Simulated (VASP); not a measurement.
# Fe (Fd-3m) in VASP: further runs

The runs below take Fe through single point, with revPBE.

Program: VASP 6.6.1. These are calculated values, not measurements. Logs are shortened: lines on timing, memory, paths and dates and some standing lists are left out, and cuts for length are marked.

## 1. The cell of the first run

The structure is cubic, space group Fd-3m (No. 227). The conventional cell has a = 4.905 Å, b = 4.905 Å, c = 4.905 Å, α = 90.00°, β = 90.00°, γ = 90.00°. Within 2.8 Å of Fe (site symmetry -43m) lie 4 Fe at 2.12 Å.

This isn't the form of Fe at room conditions, which is bcc.

## 2. Single point, revPBE (14.75 Å³/atom)

File INCAR:

```
ALGO = Normal
EDIFF = 1E-6
ENCUT = 690
GGA = RE
GGA_COMPAT = False
ISIF = 2
ISMEAR = -1
LASPH = True
LCHARG = False
LREAL = False
LWAVE = False
NBANDS = 23
NELM = 120
PREC = Accurate
SIGMA = 0.1
```

File KPOINTS:

```
k-points
0
Gamma
  13 13 13
```

File POSCAR:

```
Fe
1.0
    0.0000000000      2.4526971635      2.4526971635
    2.4526971635      0.0000000000      2.4526971635
    2.4526971635      2.4526971635      0.0000000000
Fe
2
Direct
    0.1250000000      0.1250000000      0.1250000000
    0.8750000000      0.8750000000      0.8750000000
```

Potentials or basis: VASP PAW PBE potentials, release 64 (Fe_sv).

The run is started by

```sh
$ cat potpaw_PBE.64/Fe_sv/POTCAR > POTCAR
$ mpirun -np 1 vasp_std > vasp.out
```

OUTCAR:

```text
EDIFF = 1E-6
   ENCUT = 690
   GGA = RE
   ISIF = 2
   ISMEAR = -1
   LASPH = True
   LREAL = False
   NELM = 120
   PREC = Accurate

 ion  position               nearest neighbor table
   1  0.125  0.125  0.125-   2 2.12   2 2.12   2 2.12   2 2.12
   2  0.875  0.875  0.875-   1 2.12   1 2.12   1 2.12   1 2.12

  LATTYP: Found a face centered cubic cell.
 ALAT       =     4.9053943270

  Lattice vectors:

 A1 = (   0.0000000000,   2.4526971635,   2.4526971635)
 A2 = (   2.4526971635,   0.0000000000,   2.4526971635)
 A3 = (   2.4526971635,   2.4526971635,   0.0000000000)

Analysis of symmetry for initial positions (statically):
=====================================================================
 Subroutine PRICEL returns:
 Original cell was already a primitive cell.

 Routine SETGRP: Setting up the symmetry group for a
 face centered cubic supercell.

 Subroutine GETGRP returns: Found 48 space group operations
 (whereof 12 operations were pure point group operations)
 out of a pool of 48 trial point group operations.

The static configuration has the point symmetry D_3d.
 The point group associated with its full space group is O_h .

Analysis of symmetry for dynamics (positions and initial velocities):
=====================================================================
 Subroutine PRICEL returns:
 Original cell was already a primitive cell.

 Routine SETGRP: Setting up the symmetry group for a
 face centered cubic supercell.

 Subroutine GETGRP returns: Found 48 space group operations
 (whereof 12 operations were pure point group operations)
 out of a pool of 48 trial point group operations.

The dynamic configuration has the point symmetry D_3d.
 The point group associated with its full space group is O_h .

 Subroutine INISYM returns: Found 48 space group operations
 (whereof 12 operations are pure point group operations),
 and found     1 'primitive' translations

----------------------------------------------------------------------------------------

                                     Primitive cell

  volume of cell :      29.5095

  direct lattice vectors                    reciprocal lattice vectors
     0.000000000  2.452697163  2.452697163    -0.203857210  0.203857210  0.203857210
     2.452697163  0.000000000  2.452697163     0.203857210 -0.203857210  0.203857210
     2.452697163  2.452697163  0.000000000     0.203857210  0.203857210 -0.203857210

  length of vectors
     3.468637593  3.468637593  3.468637593     0.353091045  0.353091045  0.353091045

  position of ions in fractional coordinates (direct lattice)
     0.125000000  0.125000000  0.125000000
     0.875000000  0.875000000  0.875000000

  ion indices of the primitive-cell ions
   primitive index   ion index
                 1           1
                 2           2

----------------------------------------------------------------------------------------

 KPOINTS: k-points

Automatic generation of k-mesh.
 Grid dimensions read from file:
 generate k-points for:   13   13   13

 Generating k-lattice:

  Cartesian coordinates                     Fractional coordinates (reciprocal lattice)
    -0.015681324  0.015681324  0.015681324     0.076923077  0.000000000  0.000000000
     0.015681324 -0.015681324  0.015681324     0.000000000  0.076923077  0.000000000
     0.015681324  0.015681324 -0.015681324     0.000000000  0.000000000  0.076923077

  Length of vectors
     0.027160850  0.027160850  0.027160850

  Shift w.r.t. Gamma in fractional coordinates (k-lattice)
     0.000000000  0.000000000  0.000000000

 Subroutine IBZKPT returns following result:
 ===========================================

 Found     84 irreducible k-points:

 Following reciprocal coordinates:
            Coordinates               Weight
  0.000000  0.000000  0.000000      1.000000
  0.076923  0.000000  0.000000      8.000000
  0.153846  0.000000  0.000000      8.000000
  0.230769  0.000000  0.000000      8.000000
  0.307692  0.000000  0.000000      8.000000
  0.384615  0.000000  0.000000      8.000000
[... 16 lines left out ...]
  0.384615  0.153846  0.000000     24.000000
  0.461538  0.153846  0.000000     24.000000
 [... further k-points ...]
   k-points           NKPTS =     84   k-points in BZ     NKDIM =     84   number of bands    NBANDS=     23
   number of dos      NEDOS =    301   number of ions     NIONS =      2
   total plane-waves  NPLWV =  27000
   dimension x,y,z NGX =    30 NGY =   30 NGZ =   30
   dimension x,y,z NGXF=    60 NGYF=   60 NGZF=   60
   ions per type =               2
   NGX,Y,Z   is equivalent  to a cutoff of  14.38, 14.38, 14.38 a.u.
   NGXF,Y,Z  is equivalent  to a cutoff of  28.76, 28.76, 28.76 a.u.
 SYSTEM =  unknown system
   PREC   = accura    normal or accurate (medium, high low for compatibility)
   ISTART =      0    job   : 0-new  1-cont  2-samecut
   ICHARG =      2    charge: 1-file 2-atom 10-const
   ISPIN  =      1    spin polarized calculation?
   LNONCOLLINEAR =      F non collinear calculations
   LSORBIT =      F    spin-orbit coupling
   LASPH  =      T    aspherical Exc in radial PAW
   ENCUT  =  690.0 eV  50.71 Ry    7.12 a.u.   7.43  7.43  7.43*2*pi/ulx,y,z
   NELM   =    120;   NELMIN=  2; NELMDL= -5     # of ELM steps
   EDIFF  = 0.1E-05   stopping-criterion for ELM
   LREAL  =      F    real-space projection
   EDIFFG = 0.1E-04   stopping-criterion for IOM
   NSW    =      0    number of steps for IOM
   IBRION =     -1    ionic relax: 0-MD 1-quasi-New 2-CG
   NFREE  =      0    steps in history (QN), initial steepest desc. (CG)
   ISIF   =      2    stress and relaxation
   ISYM   =      2    0-nonsym 1-usesym 2-fastsym
   POTIM  = 0.5000    time-step for ionic-motion
   TEBEG  =    0.0;   TEEND  =   0.0 temperature during run
   PSTRESS=    0.0 pullay stress
   NELECT =      32.0000    total number of electrons
   NUPDOWN=      -1.0000    fix difference up-down
   EMIN   =  10.00;   EMAX   =-10.00  energy-range for DOS
   EFERMI =   0.00;   METHOD = LEGACY
   ISMEAR =    -1;   SIGMA  =   0.10  broadening in eV -4-tet -1-fermi 0-gaus
   EFERMI_NEDOS =   21; number of points for ismear=-14 and -15
   IALGO  =     38    algorithm
   IMIX   =      4    mixing-type and parameters
     AMIX     =   0.40;   BMIX     =  1.00
     AMIX_MAG =   1.60;   BMIX_MAG =  1.00
  volume/ion in A,a.u.               =      14.75        99.57
  Fermi-wavevector in a.u.,A,eV,Ry     =   1.681916  3.178360 38.488711  2.828840
  Thomas-Fermi vector in A             =   2.765388
   LORBIT       =      0    0 simple, 1 ext, 2 COOP (PROOUT), +10 PAW based schemes
   GGA     = RE    functional components
   LHFCALC =     F    Hartree Fock is set to
   AEXX    =    0.0000 exact exchange contribution
   IVDW    =     0    specifies the selected vdW correction
   LEPSILON=     F    determine dielectric tensor
   LRPA    =     F    only Hartree local field effects (RPA)
 non-spin polarized calculation
  energy-cutoff  :      690.00
  volume of cell :       29.51
 maximum number of plane-waves:      1243
 NGX is ok and might be reduce to    30
   NGX = 15   NGY = 15   NGZ = 15

 number of electron      32.0000024 magnetization

 Free energy of the ion-electron system (eV)
  ---------------------------------------------------
  ext. energy  EPLUGINS =         0.00000000
  ---------------------------------------------------
  free energy    TOTEN  =       -13.35738804 eV

  energy without entropy =      -13.27140749  energy(sigma->0) =      -13.31439776

 E-fermi :   8.3780     XC(G=0): -11.7707

 val. band max:        8.3609375260   @ k =   0.3846   0.0000   0.0000
 cond. band min:       8.3895604970   @ k =   0.2308   0.2308   0.0000
 fundamental gap:      0.0286229710
 Fermi energy:         8.3779664824

 k-point     1 :       0.0000    0.0000    0.0000
  band No.  band energies     occupation
      1     -78.8158      2.00000
      2     -78.4488      2.00000
      3     -44.9539      2.00000
      4     -44.9539      2.00000
      5     -44.9539      2.00000
      6     -44.3931      2.00000
[... 15 lines left out ...]
     22      22.4225      0.00000
     23      22.6414      0.00000

 k-point     2 :       0.0769    0.0000    0.0000
  band No.  band energies     occupation
      1     -78.8118      2.00000
      2     -78.4528      2.00000
      3     -44.9579      2.00000
      4     -44.9579      2.00000
      5     -44.9532      2.00000
      6     -44.3943      2.00000
[... 15 lines left out ...]
     22      21.5760      0.00000
     23      23.0783      0.00000

 k-point     3 :       0.1538    0.0000    0.0000
  band No.  band energies     occupation
      1     -78.8004      2.00000
      2     -78.4644      2.00000
      3     -44.9684      2.00000
      4     -44.9684      2.00000
      5     -44.9513      2.00000
      6     -44.3975      2.00000
[... 15 lines left out ...]
     22      20.7656      0.00000
     23      22.4701      0.00000

 k-point     4 :       0.2308    0.0000    0.0000
  band No.  band energies     occupation
      1     -78.7827      2.00000
      2     -78.4824      2.00000
      3     -44.9828      2.00000
      4     -44.9828      2.00000
      5     -44.9495      2.00000
      6     -44.4019      2.00000
[... 15 lines left out ...]
     22      20.0773      0.00000
     23      21.8627      0.00000

 k-point     5 :       0.3077    0.0000    0.0000
  band No.  band energies     occupation
      1     -78.7614      2.00000
      2     -78.5040      2.00000
      3     -44.9975      2.00000
      4     -44.9975      2.00000
      5     -44.9473      2.00000
      6     -44.4064      2.00000
[... 434 lines left out ...]
 k-point    22 :       0.3077    0.1538    0.0000
  band No.  band energies     occupation
      1     -78.7623      2.00000
      2     -78.5031      2.00000
      3     -45.0179      2.00000
      4     -45.0144      2.00000
      5     -44.8953      2.00000
      6     -44.4564      2.00000
[... 15 lines left out ...]
     22      18.9209      0.00000
     23      20.2808      0.00000

 k-point    23 :       0.3846    0.1538    0.0000
  band No.  band energies     occupation
      1     -78.7405      2.00000
      2     -78.5251      2.00000
      3     -45.0356      2.00000
      4     -45.0252      2.00000
      5     -44.8839      2.00000
      6     -44.4685      2.00000
[... 15 lines left out ...]
     22      17.8562      0.00000
     23      20.1178      0.00000

 k-point    24 :       0.4615    0.1538    0.0000
  band No.  band energies     occupation
      1     -78.7209      2.00000
      2     -78.5450      2.00000
      3     -45.0501      2.00000
      4     -45.0306      2.00000
      5     -44.8764      2.00000
      6     -44.4766      2.00000
[... 15 lines left out ...]
     22      17.0963      0.00000
     23      20.0753      0.00000

 [... further k-points ...]
[... 5 lines left out ...]
  --------------------------------------------------------------------------------------
  -------------------------------------------------------------------------------------
  Total       -0.2262144     -0.2262144     -0.2262144      0.0000000      0.0000000      0.0000000
  in kB      -12.2819998    -12.2819998    -12.2819998      0.0000000      0.0000000      0.0000000
  external PRESSURE =     -12.2819998 kB  Pullay stress =       0.0000000 kB

 VOLUME and BASIS-vectors are now :
 -----------------------------------------------------------------------------
  energy-cutoff  :      690.00
  volume of cell :       29.51
      direct lattice vectors                 reciprocal lattice vectors
     0.000000000  2.452697163  2.452697163    -0.203857210  0.203857210  0.203857210
     2.452697163  0.000000000  2.452697163     0.203857210 -0.203857210  0.203857210
     2.452697163  2.452697163  0.000000000     0.203857210  0.203857210 -0.203857210

 POSITION                                       TOTAL-FORCE (eV/Angst)
 -----------------------------------------------------------------------------------
      0.61317      0.61317      0.61317         0.000000     -0.000000     -0.000000
      4.29222      4.29222      4.29222        -0.000000      0.000000      0.000000
 -----------------------------------------------------------------------------------
    total drift:                               -0.000000      0.000000      0.000000

  FREE ENERGIE OF THE ION-ELECTRON SYSTEM (eV)
  ---------------------------------------------------
  free  energy   TOTEN  =       -13.3573880414 eV

  energy  without entropy=      -13.2714074867  energy(sigma->0) =      -13.31439776
```

Run time: 43 s. Hardware: 1 thread of Intel Xeon 6975P-C (Granite Rapids), shared host; peak memory 0.2 GiB.

What came out:

* Free energy: -13.3574 eV
* Pressure: -1.2 GPa
* Band gap on the k mesh: zero (bands 16 and 17 overlap by 0.77 eV)

Caveat: the PAW data sets were made with another functional, which shifts forces and pressure a little; the run has no spin polarisation.

## 3. Single point, revPBE (15.34 Å³/atom)

This run uses another cell than the first one, of 15.34 Å³/atom.

File INCAR:

```
PREC = Accurate
ENCUT = 690
EDIFF = 1E-6
ISMEAR = -1
SIGMA = 0.1
LREAL = F
LASPH = T
NELM = 120
ALGO = Normal
ISIF = 2
LWAVE = F
LCHARG = T
GGA = RE
LELF = T
LVHAR = T
NBANDS = 23
GGA_COMPAT = F
```

File KPOINTS:

```
Automatic mesh
0
Gamma
  13 13 13
```

File POSCAR:

```
Fe
1.0
    0.0000000000      2.4849731960      2.4849731960
    2.4849731960      0.0000000000      2.4849731960
    2.4849731960      2.4849731960      0.0000000000
Fe
2
Direct
    0.1250000000      0.1250000000      0.1250000000
    0.8750000000      0.8750000000      0.8750000000
```

Potentials or basis: VASP PAW PBE potentials, release 64 (Fe_sv).

The run is started by

```sh
$ cat potpaw_PBE.64/Fe_sv/POTCAR > POTCAR
$ mpirun -np 1 vasp_std > vasp.out
```

It took 33 s on 1 thread of Intel Xeon 6975P-C (Granite Rapids), shared host; peak memory 0.21 GiB.

Results (log left out):

```yaml
Free_energy: -13.3356 eV
Pressure: -6.4 GPa
Band_gap_on_the_k_mesh: zero (bands 16 and 17 overlap by 0.73 eV)
```

Levels at points of the mesh, in eV from the Fermi level:
| k point | band 13 | band 14 | band 15 | band 16 | band 17 | band 18 | band 19 | band 20 |
| --- | --- | --- | --- | --- | --- | --- | --- | --- |
| (0.00, 0.00, 0.00) | -2.30 | -2.30 | -0.37 | -0.37 | -0.37 | 1.13 | 1.13 | 13.63 |

Caveat: the cell stands under tension; the PAW data sets were made with another functional, which shifts forces and pressure a little; the run has no spin polarisation. Spin polarisation is off, so any magnetic state and its effect on volume and gap are missing.

## 4. Single point, revPBE

File INCAR:

```
ALGO = Normal ; EDIFF = 1E-6
ENCUT = 690 ; GGA = RE
GGA_COMPAT = False ; ISIF = 2
ISMEAR = -1 ; LASPH = True
LCHARG = True ; LELF = True
LREAL = False ; LVHAR = True
LWAVE = False ; NBANDS = 23
NELM = 120 ; PREC = Accurate
SIGMA = 0.1
```

File KPOINTS:

```
k-points
0
Gamma
  11 11 11
```

File POSCAR:

```
Fe
1.0
    0.0000000000      2.4526971635      2.4526971635
    2.4526971635      0.0000000000      2.4526971635
    2.4526971635      2.4526971635      0.0000000000
Fe
2
Direct
    0.1250000000      0.1250000000      0.1250000000
    0.8750000000      0.8750000000      0.8750000000
```

The run is started by

```sh
$ cat potpaw_PBE.64/Fe_sv/POTCAR > POTCAR
$ mpirun -np 1 vasp_std > vasp.out
```

It took 39 s on 1 thread of AMD EPYC 7R13 (Zen 3), shared host; peak memory 0.16 GiB.

Results (log left out):

```
Free energy            : -13.3574 eV
Pressure               : -1.2 GPa
Band gap on the k mesh : zero (bands 16 and 17 overlap by 0.64 eV)
```

Levels at points of the mesh, in eV from the Fermi level:
```csv
k point,band 12,band 13,band 14,band 15,band 16,band 17,band 18,band 19,band 20,band 21
"(0.00, 0.00, 0.00)",-2.41,-2.41,-2.41,-0.38,-0.38,-0.38,1.20,1.20,14.02,14.02
```

Caveat: the PAW data sets were made with another functional, which shifts forces and pressure a little; the run has no spin polarisation. Spin polarisation is off, so any magnetic state and its effect on volume and gap are missing.

## 5. Single point, revPBE (13.57 Å³/atom)

This run uses another cell than the first one, of 13.57 Å³/atom.

File INCAR:

```
SYSTEM = Fe
PREC = Accurate ; ENCUT = 690
EDIFF = 1E-6 ; ISMEAR = -1
SIGMA = 0.1 ; LREAL = .FALSE.
LASPH = .TRUE. ; NELM = 120
ALGO = Normal ; ISIF = 2
LWAVE = .FALSE. ; LCHARG = .FALSE.
GGA = RE ; NBANDS = 23
GGA_COMPAT = .FALSE.
```

File KPOINTS:

```
regular mesh
0
G
  13 13 13
  0 0 0
```

File POSCAR:

```
Fe
1.0
    0.0000000000      2.3854658553      2.3854658553
    2.3854658553      0.0000000000      2.3854658553
    2.3854658553      2.3854658553      0.0000000000
Fe
2
Direct
    0.1250000000      0.1250000000      0.1250000000
    0.8750000000      0.8750000000      0.8750000000
```

The run is started by

```sh
$ cat potpaw_PBE.64/Fe_sv/POTCAR > POTCAR
$ mpirun -np 1 vasp_std > vasp.out
```

It took 73 s on 1 thread of AMD EPYC 7R43 (Zen 3), shared host; peak memory 0.17 GiB.

It converged, with:

```yaml
Free_energy: -13.2618 eV
Pressure: 13.4 GPa
Band_gap_on_the_k_mesh: zero (bands 16 and 17 overlap by 0.85 eV)
```

Levels at points of the mesh, in eV from the Fermi level:
```csv
k point,band 12,band 13,band 14,band 15,band 16,band 17,band 18,band 19,band 20,band 21
"(0.00, 0.00, 0.00)",-2.64,-2.64,-2.64,-0.42,-0.42,-0.42,1.37,1.37,14.85,14.85
```

Caveat: the cell stands under pressure; the PAW data sets were made with another functional, which shifts forces and pressure a little; the run has no spin polarisation. Spin polarisation is off, so any magnetic state and its effect on volume and gap are missing.

## 6. The runs side by side

```tsv
cell	k mesh	gap on the mesh (eV)	pressure (GPa)
a = 3.469 Å, angles 60.0°, 2 atoms	13 × 13 × 13	none	-1.2
a = 3.514 Å, angles 60.0°, 2 atoms	13 × 13 × 13	none	-6.4
a = 3.469 Å, angles 60.0°, 2 atoms	11 × 11 × 11	none	-1.2
a = 3.374 Å, angles 60.0°, 2 atoms	13 × 13 × 13	none	13.4
```

Alike in all rows: task single point; level revPBE; potentials or basis VASP PAW PBE potentials, release 64 (Fe_sv); no spin polarisation; cutoff (eV) 690; smearing fermi-dirac 0.1 eV.

Caveats: the PAW data sets were made with another functional, which shifts forces and pressure a little; the run has no spin polarisation; the cell stands under tension (at least some runs); the cell stands under pressure (at least some runs).

Absolute energies hang on the potentials; compare differences alone.

The gap in the log of VASP goes by the Fermi energy; the results here count the filled bands.